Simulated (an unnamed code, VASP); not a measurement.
# One calculation of InO5, two programs

```
CELL_PARAMETERS angstrom
3.76638 0.00000 0.00000
-1.88319 3.26178 0.00000
0.00000 0.00000 6.43965
ATOMIC_POSITIONS crystal
In 0.00000 0.00000 0.00000
O 0.50000 0.00000 0.50000
O 0.50000 0.50000 0.50000
O 0.00000 0.50000 0.50000
O 0.33333 0.66667 0.00000
O 0.66667 0.33333 0.00000
```

Change from the starting cell: species swapped into the YFe5 type (P6/mmm, No. 191).

Alike in both runs: functional PBE; k mesh 6 × 6 × 4; occupations gaussian, width 0.1 eV; collinear spin.

The unnamed code relaxed the structure, and its values are those at the end. VASP's run is a single point on that final structure, the one shown.

|  | VASP | unnamed code |
| --- | --- | --- |
| version | VASP 6.6.1 | unnamed code |
| potentials or method | VASP PAW PBE potentials, release 64 (In_d, O) | scalar-relativistic, plane waves, PAW |
| plane-wave cutoff (eV) | 520 | 420 |
| valence electrons in the cell | 43 | 43 |

|  | VASP | unnamed code | unnamed code less VASP |
| --- | --- | --- | --- |
| gap on the k mesh at the Fermi level (eV) | none | none | - |
| pressure (GPa) | 0.2 | 0.1 | -0.10 |
| net moment per atom (μB) | 0.11 | 0.11 | 0.000 |
| size of the moment on the site where the two differ most (μB) | 0.19 | 0.19 | +0.005 |

Site moments also hang on the region over which each program counts them. A gap of «none» marks a metal or a gap that the smearing closes. The functional is the same, so the differences come from potentials, cutoffs and numerics. The unnamed code's warnings: cell relax basis refresh.

How long it took:

|  | unnamed code | VASP |
| --- | --- | --- |
| wall time | 179 s | not given |
| run on | 1 thread | 1 core |
| processor | Arm Neoverse V2 | Intel Xeon 8259CL |
| launch command | `dft run input.yaml --threads 1 --pin off --max-ram 2560MiB --backend cpu --events-out ev --progress --plain --runs-dir out` | `mpirun -np 1 vasp_std > vasp.out` |

Each time is that of a single run on a shared host, so it is rough. The unnamed code's time covers its whole relaxation, of 33 steps. The unnamed code was a development build. These times show the scale of the cost.
